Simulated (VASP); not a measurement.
# BP (F-43m) in VASP: single point with r2SCAN

Aim: the single point of BP with r2SCAN.

All numbers are computed with VASP 6.6.1; they aren't measurements. Logs are shortened: lines on timing, memory, paths and dates and some standing lists are left out, and cuts for length are marked.

## 1. The cell of the first run

Symmetry: F-43m, No. 216, cubic system. Conventional cell: a = 4.548 Å, b = 4.548 Å, c = 4.548 Å, α = 90.00°, β = 90.00°, γ = 90.00°. Within 2.6 Å of B (site symmetry -43m) lie 4 P at 1.97 Å. Within 2.6 Å of P (site symmetry -43m) lie 4 B at 1.97 Å.

## 2. Single point, r2SCAN

File POSCAR:

```
BP
1.0
    3.2160327198      0.0000000000      0.0000000000
    0.0000000000      4.5481570196      0.0000000000
    0.0000000000      0.0000000000      3.2160327198
B P
2 2
Direct
    0.0000000000      0.0000000000      0.0000060500
    0.5000000000      0.5000000000      0.5000060500
    0.5000000000      0.2500000000      0.0000060500
    0.0000000000      0.7500000000      0.5000060500
```

File INCAR.step1:

```
ALGO = Normal ; EDIFF = 1E-5
ENCUT = 550 ; GGA = PE
GGA_COMPAT = F ; ISMEAR = 0
LASPH = T ; LCHARG = F
LREAL = F ; LWAVE = T
NBANDS = 16 ; NELM = 120
PREC = Accurate ; SIGMA = 0.02
```

File INCAR.step2:

```
ALGO = Normal ; EDIFF = 1E-6
ENCUT = 550 ; GGA_COMPAT = F
ISIF = 2 ; ISMEAR = 0
ISTART = 1 ; LASPH = T
LCHARG = F ; LMIXTAU = T
LREAL = F ; LWAVE = F
METAGGA = R2SCAN ; NBANDS = 16
NELM = 120 ; PREC = Accurate
SIGMA = 0.02
```

File KPOINTS:

```
k-points
0
Gamma
  8 6 8
```

Potentials or basis: VASP PAW PBE potentials, release 64 (B, P).

Command:

```
> cat potpaw_PBE.64/B/POTCAR potpaw_PBE.64/P/POTCAR > POTCAR
> cp INCAR.step1 INCAR
> mpirun -np 1 vasp_std > vasp.out
> cp INCAR.step2 INCAR
> mpirun -np 1 vasp_std > vasp.out
```

OUTCAR:

```text
EDIFF = 1E-6
   ENCUT = 550
   ISIF = 2
   ISMEAR = 0
   ISTART = 1
   LASPH = T
   LREAL = F
   METAGGA = R2SCAN
   NELM = 120
   PREC = Accurate

 ion  position               nearest neighbor table
   1  0.000  0.000  0.000-   3 1.97   4 1.97   4 1.97   3 1.97
   2  0.500  0.500  0.500-   3 1.97   4 1.97   3 1.97   4 1.97
   3  0.500  0.250  0.000-   1 1.97   2 1.97   2 1.97   1 1.97
   4  0.000  0.750  0.500-   1 1.97   2 1.97   1 1.97   2 1.97

  LATTYP: Found a simple tetragonal cell.
 ALAT       =     3.2160327198
 C/A-ratio  =     1.4142135407

  Lattice vectors:

 A1 = (  -3.2160327198,   0.0000000000,   0.0000000000)
 A2 = (   0.0000000000,   0.0000000000,   3.2160327198)
 A3 = (   0.0000000000,   4.5481570196,   0.0000000000)

Analysis of symmetry for initial positions (statically):
=====================================================================
 Subroutine PRICEL returns following result:

  LATTYP: Found a face centered cubic cell.
 ALAT       =     4.5481570545

  Lattice vectors:

 A1 = (  -1.6080163599,   2.2740785098,   1.6080163599)
 A2 = (   0.0000000000,   0.0000000000,   3.2160327198)
 A3 = (   1.6080163599,   2.2740785098,   1.6080163599)

   2 primitive cells build up your supercell.

 Routine SETGRP: Setting up the symmetry group for a
 simple tetragonal supercell.

 Subroutine GETGRP returns: Found  8 space group operations
 (whereof  4 operations were pure point group operations)
 out of a pool of 16 trial point group operations.

The static configuration has the point symmetry     .
 The point group associated with its full space group is D_2d.

Analysis of symmetry for dynamics (positions and initial velocities):
=====================================================================
 Subroutine PRICEL returns following result:

  LATTYP: Found a face centered cubic cell.
 ALAT       =     4.5481570545

  Lattice vectors:

 A1 = (  -1.6080163599,   2.2740785098,   1.6080163599)
 A2 = (   0.0000000000,   0.0000000000,   3.2160327198)
 A3 = (   1.6080163599,   2.2740785098,   1.6080163599)

   2 primitive cells build up your supercell.

 Routine SETGRP: Setting up the symmetry group for a
 simple tetragonal supercell.

 Subroutine GETGRP returns: Found  8 space group operations
 (whereof  4 operations were pure point group operations)
 out of a pool of 16 trial point group operations.

The dynamic configuration has the point symmetry D_2d.
 The point group associated with its full space group is D_2d.

 Subroutine INISYM returns: Found  8 space group operations
 (whereof  4 operations are pure point group operations),
 and found     2 'primitive' translations

----------------------------------------------------------------------------------------

                                     Primitive cell

  volume of cell :      23.5205

  direct lattice vectors                    reciprocal lattice vectors
    -1.608016360  2.274078510  1.608016360    -0.310942110  0.219869278  0.000000000
     0.000000000  0.000000000  3.216032720    -0.000000000 -0.219869278  0.310942110
     1.608016360  2.274078510  1.608016360     0.310942110  0.219869278 -0.000000000

  length of vectors
     3.216032695  3.216032720  3.216032695     0.380824757  0.380824757  0.380824757

  position of ions in fractional coordinates (direct lattice)
     0.000000000  0.000006050  1.000000000
     0.750000000  0.750006050  0.750000000

  ion indices of the primitive-cell ions
   primitive index   ion index
                 1           1
                 2           3

----------------------------------------------------------------------------------------

 KPOINTS: k-points

Automatic generation of k-mesh.
 Grid dimensions read from file:
 generate k-points for:    8    6    8

 Generating k-lattice:

  Cartesian coordinates                     Fractional coordinates (reciprocal lattice)
     0.038867764  0.000000000  0.000000000     0.125000000  0.000000000  0.000000000
     0.000000000  0.036644880  0.000000000     0.000000000  0.166666667  0.000000000
     0.000000000  0.000000000  0.038867764     0.000000000  0.000000000  0.125000000

  Length of vectors
     0.038867764  0.036644880  0.038867764

  Shift w.r.t. Gamma in fractional coordinates (k-lattice)
     0.000000000  0.000000000  0.000000000

 Subroutine IBZKPT returns following result:
 ===========================================

 Found     60 irreducible k-points:

 Following reciprocal coordinates:
            Coordinates               Weight
  0.000000  0.000000  0.000000      1.000000
  0.125000  0.000000  0.000000      4.000000
  0.250000  0.000000  0.000000      4.000000
  0.375000  0.000000  0.000000      4.000000
  0.500000  0.000000  0.000000      2.000000
  0.000000  0.166667  0.000000      2.000000
[... 16 lines left out ...]
  0.375000  0.000000  0.125000      8.000000
  0.500000  0.000000  0.125000      4.000000
 [... further k-points ...]
   k-points           NKPTS =     60   k-points in BZ     NKDIM =     60   number of bands    NBANDS=     16
   number of dos      NEDOS =    301   number of ions     NIONS =      4
   total plane-waves  NPLWV =  28224
   dimension x,y,z NGX =    28 NGY =   36 NGZ =   28
   dimension x,y,z NGXF=    56 NGYF=   72 NGZF=   56
   ions per type =               2   2
   NGX,Y,Z   is equivalent  to a cutoff of  14.47, 13.16, 14.47 a.u.
   NGXF,Y,Z  is equivalent  to a cutoff of  28.95, 26.32, 28.95 a.u.
 SYSTEM =  unknown system
   PREC   = accura    normal or accurate (medium, high low for compatibility)
   ISTART =      1    job   : 0-new  1-cont  2-samecut
   ICHARG =      0    charge: 1-file 2-atom 10-const
   ISPIN  =      1    spin polarized calculation?
   LNONCOLLINEAR =      F non collinear calculations
   LSORBIT =      F    spin-orbit coupling
   LASPH  =      T    aspherical Exc in radial PAW
   ENCUT  =  550.0 eV  40.42 Ry    6.36 a.u.   6.15  8.70  6.15*2*pi/ulx,y,z
   NELM   =    120;   NELMIN=  2; NELMDL=  0     # of ELM steps
   EDIFF  = 0.1E-05   stopping-criterion for ELM
   LREAL  =      F    real-space projection
   EDIFFG = 0.1E-04   stopping-criterion for IOM
   NSW    =      0    number of steps for IOM
   IBRION =     -1    ionic relax: 0-MD 1-quasi-New 2-CG
   NFREE  =      0    steps in history (QN), initial steepest desc. (CG)
   ISIF   =      2    stress and relaxation
   ISYM   =      2    0-nonsym 1-usesym 2-fastsym
   POTIM  = 0.5000    time-step for ionic-motion
   TEBEG  =    0.0;   TEEND  =   0.0 temperature during run
   PSTRESS=    0.0 pullay stress
   NELECT =      16.0000    total number of electrons
   NUPDOWN=      -1.0000    fix difference up-down
   EMIN   =  10.00;   EMAX   =-10.00  energy-range for DOS
   EFERMI =   0.00;   METHOD = LEGACY
   ISMEAR =     0;   SIGMA  =   0.02  broadening in eV -4-tet -1-fermi 0-gaus
   EFERMI_NEDOS =   21; number of points for ismear=-14 and -15
   IALGO  =     38    algorithm
   IMIX   =      4    mixing-type and parameters
     AMIX     =   0.40;   BMIX     =  1.00
     AMIX_MAG =   1.60;   BMIX_MAG =  1.00
  volume/ion in A,a.u.               =      11.76        79.36
  Fermi-wavevector in a.u.,A,eV,Ry     =   1.142763  2.159508 17.767936  1.305906
  Thomas-Fermi vector in A             =   2.279460
   LORBIT       =      0    0 simple, 1 ext, 2 COOP (PROOUT), +10 PAW based schemes
   METAGGA = R2SCAN    functional components
   LHFCALC =     F    Hartree Fock is set to
   AEXX    =    0.0000 exact exchange contribution
   IVDW    =     0    specifies the selected vdW correction
   LEPSILON=     F    determine dielectric tensor
   LRPA    =     F    only Hartree local field effects (RPA)
 non-spin polarized calculation
 Gauss-broadening in eV      SIGMA  =   0.02
  energy-cutoff  :      550.00
  volume of cell :       47.04
 maximum number of plane-waves:      1400
 NGX is ok and might be reduce to    28

 number of electron      16.0000000 magnetization

 Free energy of the ion-electron system (eV)
  ---------------------------------------------------
  ext. energy  EPLUGINS =         0.00000000
  ---------------------------------------------------
  free energy    TOTEN  =       -34.62150785 eV

  energy without entropy =      -34.62150785  energy(sigma->0) =      -34.62150785

 E-fermi :   7.4351     XC(G=0): -11.4704

 val. band max:        7.3090436110   @ k =   0.0000   0.0000   0.0000
 cond. band min:       8.7614189390   @ k =   0.0000   0.1667   0.0000
 fundamental gap:      1.4523753280
 Fermi energy:         7.4351216740

 k-point     1 :       0.0000    0.0000    0.0000
  band No.  band energies     occupation
      1      -8.8881      2.00000
      2      -3.7649      2.00000
      3      -1.7818      2.00000
      4       2.9898      2.00000
      5       2.9898      2.00000
      6       7.3089      2.00000
[... 8 lines left out ...]
     15      19.6626      0.00000
     16      19.9580      0.00000

 k-point     2 :       0.1250    0.0000    0.0000
  band No.  band energies     occupation
      1      -8.6919      2.00000
      2      -3.7058      2.00000
      3      -1.6653      2.00000
      4       2.0374      2.00000
      5       3.1532      2.00000
      6       6.1276      2.00000
[... 8 lines left out ...]
     15      18.8663      0.00000
     16      19.4716      0.00000

 k-point     3 :       0.2500    0.0000    0.0000
  band No.  band energies     occupation
      1      -8.1100      2.00000
      2      -3.7889      2.00000
      3      -1.3504      2.00000
      4       0.8552      2.00000
      5       3.6292      2.00000
      6       4.0979      2.00000
[... 8 lines left out ...]
     15      17.6267      0.00000
     16      17.6969      0.00000

 k-point     4 :       0.3750    0.0000    0.0000
  band No.  band energies     occupation
      1      -7.1684      2.00000
      2      -4.6239      2.00000
      3      -0.7008      2.00000
      4       0.8915      2.00000
      5       2.1444      2.00000
      6       3.2700      2.00000
[... 8 lines left out ...]
     15      16.8301      0.00000
     16      17.2462      0.00000

 k-point     5 :       0.5000    0.0000    0.0000
  band No.  band energies     occupation
      1      -5.9367      2.00000
      2      -5.9367      2.00000
      3       0.4987      2.00000
      4       0.4987      2.00000
      5       1.8519      2.00000
      6       1.8519      2.00000
[... 8 lines left out ...]
     15      16.6985      0.00000
     16      16.6985      0.00000

 k-point     6 :       0.0000    0.1667    0.0000
  band No.  band energies     occupation
      1      -8.7135      2.00000
      2      -4.7869      2.00000
      3      -0.5619      2.00000
      4       3.1551      2.00000
      5       3.1551      2.00000
      6       6.6486      2.00000
[... 8 lines left out ...]
     15      18.6718      0.00000
     16      19.3949      0.00000
[... 267 lines left out ...]
 k-point    21 :       0.1250    0.0000    0.1250
  band No.  band energies     occupation
      1      -8.4960      2.00000
      2      -3.6338      2.00000
      3      -1.5626      2.00000
      4       2.1698      2.00000
      5       2.2414      2.00000
      6       6.0580      2.00000
[... 8 lines left out ...]
     15      18.2307      0.00000
     16      18.2396      0.00000

 k-point    22 :       0.2500    0.0000    0.1250
  band No.  band energies     occupation
      1      -7.9152      2.00000
      2      -3.6682      2.00000
      3      -1.3006      2.00000
      4       1.0240      2.00000
      5       2.6982      2.00000
      6       4.0559      2.00000
[... 8 lines left out ...]
     15      16.3873      0.00000
     16      17.1691      0.00000

 k-point    23 :       0.3750    0.0000    0.1250
  band No.  band energies     occupation
      1      -6.9760      2.00000
      2      -4.4530      2.00000
      3      -0.7066      2.00000
      4       1.0545      2.00000
      5       2.1111      2.00000
      6       3.3499      2.00000
[... 8 lines left out ...]
     15      15.5388      0.00000
     16      17.7172      0.00000

 k-point    24 :       0.5000    0.0000    0.1250
  band No.  band energies     occupation
      1      -5.7496      2.00000
      2      -5.7496      2.00000
      3       0.4745      2.00000
      4       0.4745      2.00000
      5       1.9898      2.00000
      6       1.9898      2.00000
[... 8 lines left out ...]
     15      16.8518      0.00000
     16      16.8518      0.00000

 [... further k-points ...]

------------------------ aborting loop because EDIFF is reached ----------------------------------------

  FORCE on cell =-STRESS in cart. coord.  units (eV):
  Direction    XX          YY          ZZ          XY          YZ          ZX
  --------------------------------------------------------------------------------------
  -------------------------------------------------------------------------------------
  Total       -0.5187203     -0.5319574     -0.5187203      0.0000000      0.0000000      0.0000000
  in kB      -17.6671877    -18.1180349    -17.6671877      0.0000000      0.0000000      0.0000000
  external PRESSURE =     -17.8174701 kB  Pullay stress =       0.0000000 kB

 VOLUME and BASIS-vectors are now :
 -----------------------------------------------------------------------------
  energy-cutoff  :      550.00
  volume of cell :       47.04
      direct lattice vectors                 reciprocal lattice vectors
     3.216032720  0.000000000  0.000000000     0.310942110  0.000000000  0.000000000
     0.000000000  4.548157020  0.000000000     0.000000000  0.219869278  0.000000000
     0.000000000  0.000000000  3.216032720     0.000000000  0.000000000  0.310942110

 POSITION                                       TOTAL-FORCE (eV/Angst)
 -----------------------------------------------------------------------------------
      0.00000      0.00000      0.00002         0.000000      0.000000      0.000000
      1.60802      2.27408      1.60804         0.000000      0.000000      0.000000
      1.60802      1.13704      0.00002         0.000000      0.000000     -0.000000
      0.00000      3.41112      1.60804        -0.000000      0.000000     -0.000000
 -----------------------------------------------------------------------------------
    total drift:                                0.000000     -0.000000     -0.006911

  FREE ENERGIE OF THE ION-ELECTRON SYSTEM (eV)
  ---------------------------------------------------
  free  energy   TOTEN  =       -34.6215078530 eV

  energy  without entropy=      -34.6215078530  energy(sigma->0) =      -34.62150785
```

It took 94 s on 1 thread of Intel Xeon 8481C, shared host; peak memory 0.19 GiB.

What came out:

```
Free energy            : -34.6215 eV
Pressure               : -1.8 GPa
Band gap on the k mesh : 1.45 eV
```

Levels at points of the mesh, in eV from the valence-band top:
| k point | band 6 | band 7 | band 8 | band 9 | band 10 | band 11 |
| --- | --- | --- | --- | --- | --- | --- |
| (0.00, 0.00, 0.00) | 0.00 | 0.00 | 0.00 | 1.55 | 1.92 | 3.63 |
| (0.50, 0.00, 0.00) | -5.46 | -2.04 | -2.04 | 4.19 | 4.19 | 6.79 |
| (0.00, 0.50, 0.00) | -2.87 | -2.87 | -2.87 | 2.04 | 2.04 | 5.34 |
| (0.50, 0.50, 0.00) | -1.86 | -1.86 | -1.86 | 4.10 | 4.10 | 5.03 |
| (0.50, 0.00, 0.50) | -4.32 | -4.32 | -4.32 | 1.55 | 1.55 | 1.92 |
| (0.50, 0.50, 0.50) | -5.88 | -5.68 | -5.68 | 5.78 | 5.78 | 7.18 |

Caveat: the PAW data sets were made with another functional, which shifts forces and pressure a little. A k mesh can miss the band edges.
